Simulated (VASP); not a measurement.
# CoW3 (P4/mmm) in VASP: further runs

CoW3 is run at these levels: PBEsol; tasks: single point.

Everything below comes from runs of VASP 6.6.1. Logs are shortened: lines on timing, memory, paths and dates and some standing lists are left out, and cuts for length are marked.

## 1. The cell of the first run

It takes space group P4/mmm (No. 123, tetragonal). Conventional cell: a = 3.955 Å, b = 3.955 Å, c = 4.051 Å, α = 90.00°, β = 90.00°, γ = 90.00°. Co (site symmetry 4/mmm) has 12 W at 2.80 to 2.83 Å within 3.7 Å. W (site symmetry mmm) has 8 W at 2.80 to 2.83 Å and 4 Co at 2.83 Å within 3.7 Å. W (site symmetry 4/mmm) has 4 Co at 2.80 Å and 8 W at 2.83 Å within 3.7 Å.

## 2. Single point, PBEsol (strain +0.025 along x and y, +0.050 along z)

Contents of INCAR:

```
SYSTEM = CoW3
ALGO = Fast ; EDIFF = 1E-7
ENCUT = 520 ; GGA = PS
ISIF = 2 ; ISMEAR = 0
LASPH = .TRUE. ; LCHARG = .FALSE.
LREAL = .FALSE. ; LWAVE = .FALSE.
NBANDS = 34 ; NELM = 100
PREC = Accurate ; SIGMA = 0.15
```

Contents of KPOINTS:

```
k-points
0
G
  12 12 12
  0 0 0
```

Contents of POSCAR:

```
CoW3
1.0
    3.9547011012      0.0000000000      0.0000000000
    0.0000000000      3.9547011012      0.0000000000
    0.0000000000      0.0000000000      4.0511572256
Co W
1 3
Direct
    0.0000000000      0.0000000000      0.0000000000
    0.0000000000      0.5000000000      0.5000000000
    0.5000000000      0.0000000000      0.5000000000
    0.5000000000      0.5000000000      0.0000000000
```

Potentials or basis: VASP PAW PBE potentials, release 64 (Co, W_sv).

The run is started by

```
> cat potpaw_PBE.64/Co/POTCAR potpaw_PBE.64/W_sv/POTCAR > POTCAR
> mpirun -np 1 vasp_std > vasp.out
```

OUTCAR:

```text
SYSTEM = CoW3
   EDIFF = 1E-7
   ENCUT = 520
   GGA = PS
   ISIF = 2
   ISMEAR = 0
   LASPH = .TRUE.
   LREAL = .FALSE.
   NELM = 100
   PREC = Accurate

 ion  position               nearest neighbor table
   1  0.000  0.000  0.000-   4 2.80   4 2.80   4 2.80   4 2.80   3 2.83   2 2.83   3 2.83   2 2.83
                             3 2.83   2 2.83   3 2.83   2 2.83
   2  0.000  0.500  0.500-   3 2.80   3 2.80   3 2.80   3 2.80   4 2.83   1 2.83   1 2.83   1 2.83
                             4 2.83   4 2.83   4 2.83   1 2.83
   3  0.500  0.000  0.500-   2 2.80   2 2.80   2 2.80   2 2.80   4 2.83   1 2.83   4 2.83   4 2.83
                             1 2.83   4 2.83   1 2.83   1 2.83
   4  0.500  0.500  0.000-   1 2.80   1 2.80   1 2.80   1 2.80   3 2.83   2 2.83   3 2.83   3 2.83
                             3 2.83   2 2.83   2 2.83   2 2.83

  LATTYP: Found a simple tetragonal cell.
 ALAT       =     3.9547011012
 C/A-ratio  =     1.0243902439

  Lattice vectors:

 A1 = (   3.9547011012,   0.0000000000,   0.0000000000)
 A2 = (   0.0000000000,   3.9547011012,   0.0000000000)
 A3 = (   0.0000000000,   0.0000000000,   4.0511572256)

Analysis of symmetry for initial positions (statically):
=====================================================================
 Subroutine PRICEL returns:
 Original cell was already a primitive cell.

 Routine SETGRP: Setting up the symmetry group for a
 simple tetragonal supercell.

 Subroutine GETGRP returns: Found 16 space group operations
 (whereof 16 operations were pure point group operations)
 out of a pool of 16 trial point group operations.

The static configuration has the point symmetry D_4h.

Analysis of symmetry for dynamics (positions and initial velocities):
=====================================================================
 Subroutine PRICEL returns:
 Original cell was already a primitive cell.

 Routine SETGRP: Setting up the symmetry group for a
 simple tetragonal supercell.

 Subroutine GETGRP returns: Found 16 space group operations
 (whereof 16 operations were pure point group operations)
 out of a pool of 16 trial point group operations.

The dynamic configuration has the point symmetry D_4h.

 Subroutine INISYM returns: Found 16 space group operations
 (whereof 16 operations are pure point group operations),
 and found     1 'primitive' translations

----------------------------------------------------------------------------------------

                                     Primitive cell

  volume of cell :      63.3587

  direct lattice vectors                    reciprocal lattice vectors
     3.954701101  0.000000000  0.000000000     0.252863611  0.000000000  0.000000000
     0.000000000  3.954701101  0.000000000     0.000000000  0.252863611  0.000000000
     0.000000000  0.000000000  4.051157226     0.000000000  0.000000000  0.246843049

  length of vectors
     3.954701101  3.954701101  4.051157226     0.252863611  0.252863611  0.246843049

  position of ions in fractional coordinates (direct lattice)
     0.000000000  0.000000000  0.000000000
     0.000000000  0.500000000  0.500000000
     0.500000000  0.000000000  0.500000000
     0.500000000  0.500000000  0.000000000

  ion indices of the primitive-cell ions
   primitive index   ion index
                 1           1
                 2           2
                 3           3
                 4           4

----------------------------------------------------------------------------------------

 KPOINTS: k-points

Automatic generation of k-mesh.
 Grid dimensions read from file:
 generate k-points for:   12   12   12

 Generating k-lattice:

  Cartesian coordinates                     Fractional coordinates (reciprocal lattice)
     0.021071968  0.000000000  0.000000000     0.083333333  0.000000000  0.000000000
     0.000000000  0.021071968  0.000000000     0.000000000  0.083333333  0.000000000
     0.000000000  0.000000000  0.020570254     0.000000000  0.000000000  0.083333333

  Length of vectors
     0.021071968  0.021071968  0.020570254

  Shift w.r.t. Gamma in fractional coordinates (k-lattice)
     0.000000000  0.000000000  0.000000000

 Subroutine IBZKPT returns following result:
 ===========================================

 Found    196 irreducible k-points:

 Following reciprocal coordinates:
            Coordinates               Weight
  0.000000  0.000000  0.000000      1.000000
  0.083333  0.000000  0.000000      4.000000
  0.166667  0.000000  0.000000      4.000000
  0.250000  0.000000  0.000000      4.000000
  0.333333  0.000000  0.000000      4.000000
  0.416667  0.000000  0.000000      4.000000
[... 16 lines left out ...]
  0.333333  0.333333  0.000000      4.000000
  0.416667  0.333333  0.000000      8.000000
 [... further k-points ...]
   k-points           NKPTS =    196   k-points in BZ     NKDIM =    196   number of bands    NBANDS=     34
   number of dos      NEDOS =    301   number of ions     NIONS =      4
   total plane-waves  NPLWV =  27000
   dimension x,y,z NGX =    30 NGY =   30 NGZ =   30
   dimension x,y,z NGXF=    60 NGYF=   60 NGZF=   60
   ions per type =               1   3
   NGX,Y,Z   is equivalent  to a cutoff of  12.61, 12.61, 12.31 a.u.
   NGXF,Y,Z  is equivalent  to a cutoff of  25.22, 25.22, 24.62 a.u.
 SYSTEM =  CoW3
   PREC   = accura    normal or accurate (medium, high low for compatibility)
   ISTART =      0    job   : 0-new  1-cont  2-samecut
   ICHARG =      2    charge: 1-file 2-atom 10-const
   ISPIN  =      1    spin polarized calculation?
   LNONCOLLINEAR =      F non collinear calculations
   LSORBIT =      F    spin-orbit coupling
   LASPH  =      T    aspherical Exc in radial PAW
   ENCUT  =  520.0 eV  38.22 Ry    6.18 a.u.   7.35  7.35  7.53*2*pi/ulx,y,z
   NELM   =    100;   NELMIN=  2; NELMDL= -5     # of ELM steps
   EDIFF  = 0.1E-06   stopping-criterion for ELM
   LREAL  =      F    real-space projection
   EDIFFG = 0.1E-05   stopping-criterion for IOM
   NSW    =      0    number of steps for IOM
   IBRION =     -1    ionic relax: 0-MD 1-quasi-New 2-CG
   NFREE  =      0    steps in history (QN), initial steepest desc. (CG)
   ISIF   =      2    stress and relaxation
   ISYM   =      2    0-nonsym 1-usesym 2-fastsym
   POTIM  = 0.5000    time-step for ionic-motion
   TEBEG  =    0.0;   TEEND  =   0.0 temperature during run
   PSTRESS=    0.0 pullay stress
   NELECT =      51.0000    total number of electrons
   NUPDOWN=      -1.0000    fix difference up-down
   EMIN   =  10.00;   EMAX   =-10.00  energy-range for DOS
   EFERMI =   0.00;   METHOD = LEGACY
   ISMEAR =     0;   SIGMA  =   0.15  broadening in eV -4-tet -1-fermi 0-gaus
   EFERMI_NEDOS =   21; number of points for ismear=-14 and -15
   IALGO  =     68    algorithm
   IMIX   =      4    mixing-type and parameters
     AMIX     =   0.40;   BMIX     =  1.00
     AMIX_MAG =   1.60;   BMIX_MAG =  1.00
  volume/ion in A,a.u.               =      15.84       106.89
  Fermi-wavevector in a.u.,A,eV,Ry     =   1.522870  2.877806 31.553708  2.319132
  Thomas-Fermi vector in A             =   2.631390
   LORBIT       =      0    0 simple, 1 ext, 2 COOP (PROOUT), +10 PAW based schemes
   GGA     = PS    functional components
   LHFCALC =     F    Hartree Fock is set to
   AEXX    =    0.0000 exact exchange contribution
   IVDW    =     0    specifies the selected vdW correction
   LEPSILON=     F    determine dielectric tensor
   LRPA    =     F    only Hartree local field effects (RPA)
 non-spin polarized calculation
 RMM-DIIS sequential band-by-band and
 Gauss-broadening in eV      SIGMA  =   0.15
  energy-cutoff  :      520.00
  volume of cell :       63.36
 maximum number of plane-waves:      1743
 NGX is ok and might be reduce to    30
   NGX = 15   NGY = 15   NGZ = 15

 number of electron      50.9999997 magnetization

 Free energy of the ion-electron system (eV)
  ---------------------------------------------------
  ext. energy  EPLUGINS =         0.00000000
  ---------------------------------------------------
  free energy    TOTEN  =       -47.69448344 eV

  energy without entropy =      -47.63761767  energy(sigma->0) =      -47.66605055

 E-fermi :   9.4638     XC(G=0): -13.2570

 val. band max:        9.4634375960   @ k =   0.4167   0.4167   0.4167
 cond. band min:       9.4641942666   @ k =   0.5000   0.2500   0.1667
 fundamental gap:      0.0007566706
 Fermi energy:         9.4637777819

 k-point     1 :       0.0000    0.0000    0.0000
  band No.  band energies     occupation
      1     -64.3091      2.00000
      2     -64.1999      2.00000
      3     -64.1633      2.00000
      4     -28.8544      2.00000
      5     -28.8519      2.00000
      6     -28.8519      2.00000
[... 26 lines left out ...]
     33      14.6607      0.00000
     34      15.3647      0.00000

 k-point     2 :       0.0833    0.0000    0.0000
  band No.  band energies     occupation
      1     -64.3074      2.00000
      2     -64.2000      2.00000
      3     -64.1648      2.00000
      4     -28.8463      2.00000
      5     -28.8433      2.00000
      6     -28.8395      2.00000
[... 26 lines left out ...]
     33      14.5022      0.00000
     34      15.3796      0.00000

 k-point     3 :       0.1667    0.0000    0.0000
  band No.  band energies     occupation
      1     -64.3026      2.00000
      2     -64.2005      2.00000
      3     -64.1691      2.00000
      4     -28.8232      2.00000
      5     -28.8188      2.00000
      6     -28.8028      2.00000
[... 26 lines left out ...]
     33      14.0584      0.00000
     34      15.5538      0.00000
[... 704 lines left out ...]
 k-point    23 :       0.3333    0.3333    0.0000
  band No.  band energies     occupation
      1     -64.2699      2.00000
      2     -64.2047      2.00000
      3     -64.1969      2.00000
      4     -28.8182      2.00000
      5     -28.6422      2.00000
      6     -28.6240      2.00000
[... 26 lines left out ...]
     33      13.0667      0.00000
     34      13.3041      0.00000

 k-point    24 :       0.4167    0.3333    0.0000
  band No.  band energies     occupation
      1     -64.2643      2.00000
      2     -64.2067      2.00000
      3     -64.2004      2.00000
      4     -28.8011      2.00000
      5     -28.7079      2.00000
      6     -28.5769      2.00000
[... 26 lines left out ...]
     33      12.7649      0.00000
     34      13.2571      0.00000

 [... further k-points ...]

------------------------ aborting loop because EDIFF is reached ----------------------------------------

  FORCE on cell =-STRESS in cart. coord.  units (eV):
  Direction    XX          YY          ZZ          XY          YZ          ZX
  --------------------------------------------------------------------------------------
  -------------------------------------------------------------------------------------
  Total       -9.1954315     -9.1954315     -9.4515193      0.0000000     -0.0000000      0.0000000
  in kB     -232.5285411   -232.5285411   -239.0043366      0.0000000     -0.0000000      0.0000000
  external PRESSURE =    -234.6871396 kB  Pullay stress =       0.0000000 kB

 VOLUME and BASIS-vectors are now :
 -----------------------------------------------------------------------------
  energy-cutoff  :      520.00
  volume of cell :       63.36
      direct lattice vectors                 reciprocal lattice vectors
     3.954701101  0.000000000  0.000000000     0.252863611  0.000000000  0.000000000
     0.000000000  3.954701101  0.000000000     0.000000000  0.252863611  0.000000000
     0.000000000  0.000000000  4.051157226     0.000000000  0.000000000  0.246843049

 POSITION                                       TOTAL-FORCE (eV/Angst)
 -----------------------------------------------------------------------------------
      0.00000      0.00000      0.00000         0.000000      0.000000      0.000000
      0.00000      1.97735      2.02558         0.000000      0.000000      0.000000
      1.97735      0.00000      2.02558         0.000000      0.000000      0.000000
      1.97735      1.97735      0.00000         0.000000      0.000000      0.000000
 -----------------------------------------------------------------------------------
    total drift:                                0.000000      0.000000     -0.000000

  FREE ENERGIE OF THE ION-ELECTRON SYSTEM (eV)
  ---------------------------------------------------
  free  energy   TOTEN  =       -47.6944834388 eV

  energy  without entropy=      -47.6376176700  energy(sigma->0) =      -47.66605055
```

Wall time 4.9 min (1 thread of Intel Xeon 6975P-C (Granite Rapids), shared host); peak memory 0.43 GiB.

Results:

- Free energy: -47.6945 eV
- Pressure: -23.5 GPa
- Band gap on the k mesh: zero (an odd number of electrons rules out a gap without spin polarisation)

Stress tensor (GPa, compression positive):
```
-23.25   0.00   0.00
  0.00 -23.25   0.00
  0.00   0.00 -23.90
```

Caveat: the cell differs from its parent crystal (strain +0.025 along x and y, +0.050 along z); the cell stands under tension; the PAW data sets were made with another functional, which shifts forces and pressure a little; spin-orbit coupling is left out, which moves the levels of the heavy elements; the run has no spin polarisation. Spin polarisation is off, so any magnetic state and its effect on volume and gap are missing.

[end of part 1 of 2]
